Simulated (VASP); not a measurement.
Crystal: MnS.

```
CELL_PARAMETERS angstrom
3.95358 0.00000 0.00000
-1.97679 3.42390 0.00000
0.00000 0.00000 6.34253
ATOMIC_POSITIONS crystal
Mn 0.66667 0.33333 0.49884
Mn 0.33333 0.66667 0.99884
S 0.33333 0.66667 0.62615
S 0.66667 0.33333 0.12615
```

Base run:

| Item | Value |
| --- | --- |
| Program | VASP 6.6.1 |
| Functional | PBE |
| Potentials or basis | VASP PAW PBE potentials, release 64 (Mn_sv, S) |
| Cutoff | 680 eV |
| k mesh | 7 × 7 × 4 |
| Occupations | fermi-dirac, width 0.05 eV |
| Spin | collinear spin, ferromagnetic start |
| Starting moments | [6.0, 6.0, 0.0, 0.0] μB |
| Fixed moment | 12 μB |

Its results: pressure 13.4 GPa; site moments Mn +4.27; S +0.43 μB; largest force 0.303 eV/Å.

Q: The run is repeated on the same cell with these changes: fixed moment from 12 μB to 10 μB; moments at the start from [6.0, 6.0, 0.0, 0.0] to [5.0, 5.0, 0.0, 0.0]. What comes out?

A: Pressure 3.2 GPa; site moments Mn +4.13; S +0.11 μB; largest force 0.283 eV/Å.

Caveats: the cell stands under pressure; the total moment is fixed, so each spin has its own Fermi level and the state may be an excited one; the run started ferromagnetic, and an antiferromagnetic order may lie lower in energy.

Run times: of two timed runs behind this (PBE single point; inputs of 4 atoms), the shorter took 5.6 min of wall time and the longer 7.2 min, on one MPI rank of AMD EPYC 7571 or AMD EPYC 7R43 (Zen 3). Launch command: `mpirun -np 1 vasp_std > vasp.out`. The hosts were shared, so the times are rough.
